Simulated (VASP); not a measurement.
# TiPbO3 (Pm-3m) in VASP: single point with PBE0+D3(BJ)

Aim: the single point of TiPbO3 with PBE0+D3(BJ).

Program: VASP 6.6.1. These are calculated values, not measurements. Logs are shortened: lines on timing, memory, paths and dates and some standing lists are left out, and cuts for length are marked.

## 1. The cell of the first run

Symmetry: Pm-3m, No. 221, cubic system. The conventional cell has a = 4.072 Å, b = 4.072 Å, c = 4.072 Å, α = 90.00°, β = 90.00°, γ = 90.00°. Within 3.8 Å of Pb (site symmetry m-3m) lie 12 O at 2.88 Å and 8 Ti at 3.53 Å. Within 2.7 Å of Ti (site symmetry m-3m) lie 6 O at 2.04 Å. O (site symmetry 4/mmm) has 2 Ti at 2.04 Å within 2.7 Å.

## 2. Single point, PBE0+D3(BJ)

File POSCAR:

```
TiPbO3
1.0
    4.0721869927      0.0000000000      0.0000000000
    0.0000000000      4.0721869927      0.0000000000
    0.0000000000      0.0000000000      4.0721869927
Pb Ti O
1 1 3
Direct
    0.0000000000      0.0000000000      0.0000000000
    0.5000000000      0.5000000000      0.5000000000
    0.0000000000      0.5000000000      0.5000000000
    0.5000000000      0.5000000000      0.0000000000
    0.5000000000      0.0000000000      0.5000000000
```

File INCAR.step1:

```
SYSTEM = TiPbO3
ALGO = Normal ; EDIFF = 1E-5
ENCUT = 520 ; GGA = PE
GGA_COMPAT = .FALSE. ; ISIF = 2
ISMEAR = 0 ; LASPH = .TRUE.
LREAL = .FALSE. ; LWAVE = .TRUE.
NBANDS = 30 ; NELM = 120
PREC = Accurate ; SIGMA = 0.01
```

File INCAR.step2:

```
SYSTEM = TiPbO3
AEXX = 0.25 ; ALGO = Normal
EDIFF = 1E-6 ; ENCUT = 520
GGA = PE ; GGA_COMPAT = .FALSE.
ISIF = 2 ; ISMEAR = 0
ISTART = 1 ; IVDW = 12
LASPH = .TRUE. ; LCHARG = .TRUE.
LELF = .TRUE. ; LHFCALC = .TRUE.
LREAL = .FALSE. ; LVHAR = .TRUE.
LWAVE = .FALSE. ; NBANDS = 30
NELM = 120 ; PREC = Accurate
PRECFOCK = Normal ; SIGMA = 0.01
```

File KPOINTS:

```
k-points
0
G
  4 4 4
  0 0 0
```

Potentials or basis: VASP PAW PBE potentials, release 64 (Pb_d, Ti_sv, O).

On the command line:

```sh
$ cat potpaw_PBE.64/Pb_d/POTCAR potpaw_PBE.64/Ti_sv/POTCAR potpaw_PBE.64/O/POTCAR > POTCAR
$ cp INCAR.step1 INCAR
$ mpirun -np 1 vasp_std > vasp.out
$ cp INCAR.step2 INCAR
$ mpirun -np 1 vasp_std > vasp.out
```

OUTCAR:

```text
SYSTEM = TiPbO3
   AEXX = 0.25
   EDIFF = 1E-6
   ENCUT = 520
   GGA = PE
   ISIF = 2
   ISMEAR = 0
   ISTART = 1
   IVDW = 12
   LASPH = .TRUE.
   LHFCALC = .TRUE.
   LREAL = .FALSE.
   NELM = 120
   PREC = Accurate
   PRECFOCK = Normal
 IVDW          = 12

 ion  position               nearest neighbor table
   1  0.000  0.000  0.000-   3 2.88   4 2.88   5 2.88   3 2.88   5 2.88   3 2.88   4 2.88   3 2.88
                             4 2.88   5 2.88   5 2.88   4 2.88   2 3.53   2 3.53   2 3.53   2 3.53
   2  0.500  0.500  0.500-   3 2.04   4 2.04   5 2.04   4 2.04   5 2.04   3 2.04   1 3.53   1 3.53
                             1 3.53   1 3.53   1 3.53   1 3.53   1 3.53   1 3.53
   3  0.000  0.500  0.500-   2 2.04   2 2.04   1 2.88   1 2.88   1 2.88   1 2.88
   4  0.500  0.500  0.000-   2 2.04   2 2.04   1 2.88   1 2.88   1 2.88   1 2.88
   5  0.500  0.000  0.500-   2 2.04   2 2.04   1 2.88   1 2.88   1 2.88   1 2.88

  LATTYP: Found a simple cubic cell.
 ALAT       =     4.0721869927

  Lattice vectors:

 A1 = (   4.0721869927,   0.0000000000,   0.0000000000)
 A2 = (   0.0000000000,   4.0721869927,   0.0000000000)
 A3 = (   0.0000000000,   0.0000000000,   4.0721869927)

Analysis of symmetry for initial positions (statically):
=====================================================================
 Subroutine PRICEL returns:
 Original cell was already a primitive cell.

 Routine SETGRP: Setting up the symmetry group for a
 simple cubic supercell.

 Subroutine GETGRP returns: Found 48 space group operations
 (whereof 48 operations were pure point group operations)
 out of a pool of 48 trial point group operations.

The static configuration has the point symmetry O_h .

Analysis of symmetry for dynamics (positions and initial velocities):
=====================================================================
 Subroutine PRICEL returns:
 Original cell was already a primitive cell.

 Routine SETGRP: Setting up the symmetry group for a
 simple cubic supercell.

 Subroutine GETGRP returns: Found 48 space group operations
 (whereof 48 operations were pure point group operations)
 out of a pool of 48 trial point group operations.

The dynamic configuration has the point symmetry O_h .

 Subroutine INISYM returns: Found 48 space group operations
 (whereof 48 operations are pure point group operations),
 and found     1 'primitive' translations

----------------------------------------------------------------------------------------

                                     Primitive cell

  volume of cell :      67.5279

  direct lattice vectors                    reciprocal lattice vectors
     4.072186993  0.000000000  0.000000000     0.245568291  0.000000000  0.000000000
     0.000000000  4.072186993  0.000000000     0.000000000  0.245568291  0.000000000
     0.000000000  0.000000000  4.072186993     0.000000000  0.000000000  0.245568291

  length of vectors
     4.072186993  4.072186993  4.072186993     0.245568291  0.245568291  0.245568291

  position of ions in fractional coordinates (direct lattice)
     0.000000000  0.000000000  0.000000000
     0.500000000  0.500000000  0.500000000
     0.000000000  0.500000000  0.500000000
     0.500000000  0.500000000  0.000000000
     0.500000000  0.000000000  0.500000000

  ion indices of the primitive-cell ions
   primitive index   ion index
                 1           1
                 2           2
                 3           3
                 4           4
                 5           5

----------------------------------------------------------------------------------------

 KPOINTS: k-points

Automatic generation of k-mesh.
 Grid dimensions read from file:
 generate k-points for:    4    4    4

 Generating k-lattice:

  Cartesian coordinates                     Fractional coordinates (reciprocal lattice)
     0.061392073  0.000000000  0.000000000     0.250000000  0.000000000  0.000000000
     0.000000000  0.061392073  0.000000000     0.000000000  0.250000000  0.000000000
     0.000000000  0.000000000  0.061392073     0.000000000  0.000000000  0.250000000

  Length of vectors
     0.061392073  0.061392073  0.061392073

  Shift w.r.t. Gamma in fractional coordinates (k-lattice)
     0.000000000  0.000000000  0.000000000

 Subroutine IBZKPT returns following result:
 ===========================================

 Found     10 irreducible k-points:

 Following reciprocal coordinates:
            Coordinates               Weight
  0.000000  0.000000  0.000000      1.000000
  0.250000  0.000000  0.000000      6.000000
  0.500000  0.000000  0.000000      3.000000
  0.250000  0.250000  0.000000     12.000000
  0.500000  0.250000  0.000000     12.000000
  0.500000  0.500000  0.000000      3.000000
  0.250000  0.250000  0.250000      8.000000
  0.500000  0.250000  0.250000     12.000000
  0.500000  0.500000  0.250000      6.000000
  0.500000  0.500000  0.500000      1.000000
   k-points           NKPTS =     10   k-points in BZ     NKDIM =     64   number of bands    NBANDS=     30
   number of dos      NEDOS =    301   number of ions     NIONS =      5
   total plane-waves  NPLWV =  27000
   dimension x,y,z NGX =    30 NGY =   30 NGZ =   30
   dimension x,y,z NGXF=    60 NGYF=   60 NGZF=   60
   ions per type =               1   1   3
   NGX,Y,Z   is equivalent  to a cutoff of  12.25, 12.25, 12.25 a.u.
   NGXF,Y,Z  is equivalent  to a cutoff of  24.49, 24.49, 24.49 a.u.
 SYSTEM =  TiPbO3
   PREC   = accura    normal or accurate (medium, high low for compatibility)
   ISTART =      1    job   : 0-new  1-cont  2-samecut
   ICHARG =      0    charge: 1-file 2-atom 10-const
   ISPIN  =      1    spin polarized calculation?
   LNONCOLLINEAR =      F non collinear calculations
   LSORBIT =      F    spin-orbit coupling
   LASPH  =      T    aspherical Exc in radial PAW
   ENCUT  =  520.0 eV  38.22 Ry    6.18 a.u.   7.57  7.57  7.57*2*pi/ulx,y,z
   NELM   =    120;   NELMIN=  2; NELMDL=  0     # of ELM steps
   EDIFF  = 0.1E-05   stopping-criterion for ELM
   LREAL  =      F    real-space projection
   EDIFFG = 0.1E-04   stopping-criterion for IOM
   NSW    =      0    number of steps for IOM
   IBRION =     -1    ionic relax: 0-MD 1-quasi-New 2-CG
   NFREE  =      0    steps in history (QN), initial steepest desc. (CG)
   ISIF   =      2    stress and relaxation
   ISYM   =      3    0-nonsym 1-usesym 2-fastsym
   POTIM  = 0.5000    time-step for ionic-motion
   TEBEG  =    0.0;   TEEND  =   0.0 temperature during run
   PSTRESS=    0.0 pullay stress
   NELECT =      44.0000    total number of electrons
   NUPDOWN=      -1.0000    fix difference up-down
   EMIN   =  10.00;   EMAX   =-10.00  energy-range for DOS
   EFERMI =   0.00;   METHOD = LEGACY
   ISMEAR =     0;   SIGMA  =   0.01  broadening in eV -4-tet -1-fermi 0-gaus
   EFERMI_NEDOS =   21; number of points for ismear=-14 and -15
   IALGO  =     38    algorithm
   IMIX   =      1    mixing-type and parameters
     AMIX     =   0.40;   BMIX     =  1.00
     AMIX_MAG =   1.60;   BMIX_MAG =  1.00
  volume/ion in A,a.u.               =      13.51        91.14
  Fermi-wavevector in a.u.,A,eV,Ry     =   1.419269  2.682029 27.406544  2.014324
  Thomas-Fermi vector in A             =   2.540307
   LORBIT       =      0    0 simple, 1 ext, 2 COOP (PROOUT), +10 PAW based schemes
   GGA     = PE    functional components
   LHFCALC =     T    Hartree Fock is set to
   PRECFOCK=normal    Normal, Fast or Accurate (Low or Medium for compatibility)
   ENCUT4O =  -1.0   cutoff for four orbital integrals eV
   NKREDX  =     1    reduce k-point grid by
   NKREDY  =     1    reduce k-point grid by
   NKREDZ  =     1    reduce k-point grid by
   AEXX    =    0.2500 exact exchange contribution
   HFSCREEN=    0.0000 screening length (either q_TF or 0.3 A-1)
   HFSCREENC=   0.0000 screening length for correlation (either q_TF or 0.3 A-1)
   ENCUTFOCK=  -1.0 apply spherical cutoff to Coloumb kernel
   IVDW    =    12    specifies the selected vdW correction
   LEPSILON=     F    determine dielectric tensor
   LRPA    =     F    only Hartree local field effects (RPA)
 non-spin polarized calculation
 Gauss-broadening in eV      SIGMA  =   0.01
  energy-cutoff  :      520.00
  volume of cell :       67.53
 maximum number of plane-waves:      1856
  NGX = 24; NGY = 24; NGZ = 24

 number of electron      43.9999988 magnetization

 Free energy of the ion-electron system (eV)
  ---------------------------------------------------
  ext. energy  EPLUGINS =         0.00000000
  ---------------------------------------------------
  free energy    TOTEN  =       -49.24734793 eV

  energy without entropy =      -49.24734793  energy(sigma->0) =      -49.24734793

 E-fermi :   4.1634     XC(G=0):  -8.7042

 val. band max:        4.0445259481   @ k =   0.5000   0.0000   0.0000
 cond. band min:       7.5715437715   @ k =   0.0000   0.0000   0.0000
 fundamental gap:      3.5270178235
 Fermi energy:         4.1634066821

 k-point     1 :       0.0000    0.0000    0.0000
  band No.  band energies     occupation
      1     -57.7973      2.00000
      2     -32.2874      2.00000
      3     -32.2874      2.00000
      4     -32.2874      2.00000
      5     -15.1772      2.00000
      6     -14.1646      2.00000
[... 22 lines left out ...]
     29      13.2072      0.00000
     30      13.2072      0.00000

 k-point     2 :       0.2500    0.0000    0.0000
  band No.  band energies     occupation
      1     -57.7970      2.00000
      2     -32.3059      2.00000
      3     -32.2859      2.00000
      4     -32.2859      2.00000
      5     -14.9596      2.00000
      6     -14.1031      2.00000
[... 22 lines left out ...]
     29      12.6476      0.00000
     30      12.6476      0.00000

 k-point     3 :       0.5000    0.0000    0.0000
  band No.  band energies     occupation
      1     -57.7967      2.00000
      2     -32.3246      2.00000
      3     -32.2846      2.00000
      4     -32.2846      2.00000
      5     -14.7211      2.00000
      6     -14.0499      2.00000
[... 22 lines left out ...]
     29      12.1231      0.00000
     30      12.1231      0.00000

 k-point     4 :       0.2500    0.2500    0.0000
  band No.  band energies     occupation
      1     -57.7967      2.00000
      2     -32.3044      2.00000
      3     -32.3043      2.00000
      4     -32.2845      2.00000
      5     -14.7671      2.00000
      6     -14.0689      2.00000
[... 22 lines left out ...]
     29      11.5903      0.00000
     30      12.0153      0.00000

 k-point     5 :       0.5000    0.2500    0.0000
  band No.  band energies     occupation
      1     -57.7964      2.00000
      2     -32.3230      2.00000
      3     -32.3028      2.00000
      4     -32.2832      2.00000
      5     -14.5883      2.00000
      6     -13.9967      2.00000
[... 22 lines left out ...]
     29      11.4270      0.00000
     30      12.2697      0.00000

 k-point     6 :       0.5000    0.5000    0.0000
  band No.  band energies     occupation
      1     -57.7961      2.00000
      2     -32.3214      2.00000
      3     -32.3214      2.00000
      4     -32.2818      2.00000
      5     -14.5285      2.00000
      6     -13.8747      2.00000
[... 22 lines left out ...]
     29      10.7932      0.00000
     30      13.2442      0.00000

 k-point     7 :       0.2500    0.2500    0.2500
  band No.  band energies     occupation
      1     -57.7964      2.00000
      2     -32.3029      2.00000
      3     -32.3029      2.00000
      4     -32.3029      2.00000
      5     -14.5704      2.00000
      6     -14.0432      2.00000
[... 22 lines left out ...]
     29      11.9176      0.00000
     30      11.9176      0.00000

 k-point     8 :       0.5000    0.2500    0.2500
  band No.  band energies     occupation
      1     -57.7961      2.00000
      2     -32.3215      2.00000
      3     -32.3015      2.00000
      4     -32.3014      2.00000
      5     -14.3997      2.00000
      6     -14.0579      2.00000
[... 22 lines left out ...]
     29      12.2456      0.00000
     30      12.4848      0.00000

 k-point     9 :       0.5000    0.5000    0.2500
  band No.  band energies     occupation
      1     -57.7958      2.00000
      2     -32.3200      2.00000
      3     -32.3200      2.00000
      4     -32.3000      2.00000
      5     -14.3100      2.00000
      6     -13.9926      2.00000
[... 22 lines left out ...]
     29      11.8677      0.00000
     30      13.2446      0.00000

 k-point    10 :       0.5000    0.5000    0.5000
  band No.  band energies     occupation
      1     -57.7956      2.00000
      2     -32.3187      2.00000
      3     -32.3187      2.00000
      4     -32.3187      2.00000
      5     -14.0858      2.00000
      6     -14.0858      2.00000
[... 22 lines left out ...]
     29      13.2450      0.00000
     30      13.2450      0.00000

------------------------ aborting loop because EDIFF is reached ----------------------------------------

 Edisp (eV)   -1.34496

 E8    (eV) :    -0.6990

  FORCE on cell =-STRESS in cart. coord.  units (eV):
  Direction    XX          YY          ZZ          XY          YZ          ZX
  --------------------------------------------------------------------------------------
  -------------------------------------------------------------------------------------
  Total      -8.60527    -8.60527    -8.60527    -0.00000     0.00000    -0.00000
  in kB    -204.17002  -204.17002  -204.17002    -0.00000     0.00000    -0.00000
  external pressure =     -204.17 kB  Pullay stress =        0.00 kB

 VOLUME and BASIS-vectors are now :
 -----------------------------------------------------------------------------
  energy-cutoff  :      520.00
  volume of cell :       67.53
      direct lattice vectors                 reciprocal lattice vectors
     4.072186993  0.000000000  0.000000000     0.245568291  0.000000000  0.000000000
     0.000000000  4.072186993  0.000000000     0.000000000  0.245568291  0.000000000
     0.000000000  0.000000000  4.072186993     0.000000000  0.000000000  0.245568291

 POSITION                                       TOTAL-FORCE (eV/Angst)
 -----------------------------------------------------------------------------------
      0.00000      0.00000      0.00000         0.000000      0.000000      0.000000
      2.03609      2.03609      2.03609         0.000000      0.000000      0.000000
      0.00000      2.03609      2.03609         0.000000      0.000000      0.000000
      2.03609      2.03609      0.00000         0.000000      0.000000      0.000000
      2.03609      0.00000      2.03609         0.000000      0.000000      0.000000
 -----------------------------------------------------------------------------------
    total drift:                                0.000002      0.000002      0.000002

  FREE ENERGIE OF THE ION-ELECTRON SYSTEM (eV)
  ---------------------------------------------------
  free  energy   TOTEN  =       -50.5923112895 eV

  energy  without entropy=      -50.5923112895  energy(sigma->0) =      -50.59231129
```

Wall time 1.6 h (1 thread of Intel Xeon 8259CL, shared host); peak memory 0.21 GiB.

What came out:

```yaml
Free_energy: -50.5923 eV
Pressure: -20.4 GPa
Band_gap_on_the_k_mesh: 3.53 eV (least direct gap 3.54 eV)
Dispersion_energy_per_atom: -0.269 eV
```

Caveat: three body term missing; the cell stands under tension; the PAW data sets were made with another functional, which shifts forces and pressure a little; spin-orbit coupling is left out, which moves the levels of the heavy elements.
